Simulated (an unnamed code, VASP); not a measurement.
## HPt6 in VASP and in the unnamed code

File INCAR:

```
SYSTEM = HPt6
PREC = Accurate ; ENCUT = 520
EDIFF = 1E-6 ; ISMEAR = 0
SIGMA = 0.1 ; LREAL = .False.
LASPH = .True. ; NELM = 60
ALGO = Normal ; ISIF = 2
LWAVE = .False. ; LCHARG = .False.
LDIPOL = .True. ; IDIPOL = 3
DIPOL = 0.5 0.5 0.296 ; GGA = PE
NBANDS = 74
```

The input KPOINTS:

```
regular mesh
0
Gamma
  6 6 1
  0 0 0
```

File POSCAR:

```
HPt6
1.0
    5.6145835605      0.0000000000      0.0000000000
   -2.8072917802      4.8623719950      0.0000000000
    0.0000000000      0.0000000000     22.6197373747
Pt H
12 2
Direct
    0.3333333333      0.1666666667      0.1768367127
    0.3333333333      0.6666666667      0.1768367127
    0.8333333333      0.1666666667      0.1768367127
    0.8333333333      0.6666666667      0.1768367127
    0.1666666667      0.3333333333      0.2789580515
    0.1666666667      0.8333333333      0.2789580515
    0.6666666667      0.3333333333      0.2789580515
    0.6666666667      0.8333333333      0.2789580515
    0.0000000000      0.0000000000      0.3810715055
    0.0000000000      0.5000000000      0.3810715055
    0.5000000000      0.0000000000      0.3810715055
    0.5000000000      0.5000000000      0.3810715055
    0.2114385736      0.4228771471      0.4009656357
    0.2885614264      0.5771228529      0.4009656357
```

Input for the unnamed code:

```yaml
crystal:
  lattice:
    - [5.6145835605, 0.0, 0.0]
    - [-2.8072917802, 4.862371995, 0.0]
    - [0.0, 0.0, 22.6197373747]
  atoms:
    - { symbol: Pt, position: [0.3333333333, 0.1666666667, 0.1768367127] }
    - { symbol: Pt, position: [0.3333333333, 0.6666666667, 0.1768367127] }
    - { symbol: Pt, position: [0.8333333333, 0.1666666667, 0.1768367127] }
    - { symbol: Pt, position: [0.8333333333, 0.6666666667, 0.1768367127] }
    - { symbol: Pt, position: [0.1666666667, 0.3333333333, 0.2789580515] }
    - { symbol: Pt, position: [0.1666666667, 0.8333333333, 0.2789580515] }
    - { symbol: Pt, position: [0.6666666667, 0.3333333333, 0.2789580515] }
    - { symbol: Pt, position: [0.6666666667, 0.8333333333, 0.2789580515] }
    - { symbol: Pt, position: [0.0, 0.0, 0.3810715055] }
    - { symbol: Pt, position: [0.0, 0.5, 0.3810715055] }
    - { symbol: Pt, position: [0.5, 0.0, 0.3810715055] }
    - { symbol: Pt, position: [0.5, 0.5, 0.3810715055] }
    - { symbol: H, position: [0.2114385736, 0.4228771471, 0.4009656357] }
    - { symbol: H, position: [0.2885614264, 0.5771228529, 0.4009656357] }
basis:
  ecutwfc: 420
kpoints:
  mp_grid: { grid: [6, 6, 1] }
hamiltonian:
  xc: pbe
scf:
  occupations: { method: gaussian, width: 0.1 }
output:
  forces: true
  eigenvalues: true
efield:
  axis: 3
  dipole_correction: true
  ramp_width: 0.04
```

Alike in both runs: task single point; functional PBE; k mesh 6 × 6 × 1; occupations gaussian, width 0.1 eV; no spin polarisation.

|  | VASP | unnamed code |
| --- | --- | --- |
| version | VASP 6.6.1 | unnamed code |
| potentials or method | VASP PAW PBE potentials, release 64 (Pt, H) | scalar-relativistic, plane waves, PAW |
| plane-wave cutoff (eV) | 520 | 420 |
| valence electrons in the cell | 122 | 218 |

```tsv
	VASP	unnamed code	unnamed code less VASP
gap on the k mesh at the Fermi level (eV)	none	none	-
rms of the force components (eV/Å)	2.529	2.481	-0.0473
```

Atom by atom the forces differ by 0.051 eV/Å (rms over components). A gap of «none» marks a metal or a gap that the smearing closes. VASP's potentials hold 122 valence electrons a cell and the unnamed code's 218, so a difference there can come from the potentials and not from the codes.

Neither program's run includes spin-orbit coupling.

Time and hardware:

- unnamed code: 30 s of wall time on 4 threads of an Arm Neoverse V1, started by `dft run input.yaml --threads 4 --pin off --max-ram 12288MiB --backend cpu --events-out ev --progress --plain --runs-dir out`.

Each time is that of a single run on a host shared with other jobs, which can slow it. A run may also have computed things that aren't shown. The unnamed code was a development build. These times show the scale of the cost.
